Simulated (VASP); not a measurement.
Here is a VASP 6.6.1 calculation.

Contents of INCAR:

```
PREC = Accurate
ENCUT = 520
EDIFF = 1E-7
ISMEAR = 0
SIGMA = 0.1
LREAL = F
LASPH = T
NELM = 100
ALGO = Normal
ISIF = 2
LWAVE = F
LCHARG = F
LDIPOL = T
IDIPOL = 3
DIPOL = 0.5 0.5 0.327
GGA = PE
NBANDS = 31
```

KPOINTS

```
regular mesh
0
Gamma
  5 5 1
```

File POSCAR:

```
MgAl12
1.0
    5.7143028096      0.0000000000      0.0000000000
    0.0000000000      5.7143028096      0.0000000000
    0.0000000000      0.0000000000     19.6750228448
Al Mg
12 1
Direct
    0.2500000000      0.2500000000      0.2033034488
    0.2500000000      0.7500000000      0.2033034488
    0.7500000000      0.2500000000      0.2033034488
    0.7500000000      0.7500000000      0.2033034488
    0.0000000000      0.0000000000      0.3092772439
    0.0000000000      0.5000000000      0.3092772439
    0.5000000000      0.0000000000      0.3092772439
    0.5000000000      0.5000000000      0.3092772439
    0.2500000000      0.2340603564      0.4036361848
    0.2500000000      0.7395110767      0.4204520966
    0.7500000000      0.2472799304      0.4206136705
    0.7500000000      0.7472879222      0.4172666068
    0.2500000000      0.3333333333      0.5372879638
```

Potentials or basis: VASP PAW PBE potentials, release 64 (Al, Mg).

Launch:

```console
$ cat potpaw_PBE.64/Al/POTCAR potpaw_PBE.64/Mg/POTCAR > POTCAR
$ mpirun -np 1 vasp_std > vasp.out
```

(1) What does it give for the band gap on the k mesh?

(2) Estimate the largest force.

Answers

(1) zero (bands 19 and 20 overlap by 0.84 eV).

(2) 0.339 eV/Å.

Run time: the PBE single point behind this (13 atoms in its input) needed 10 min (wall time) on one MPI rank of Intel Xeon 8259CL. The host was shared with other jobs.
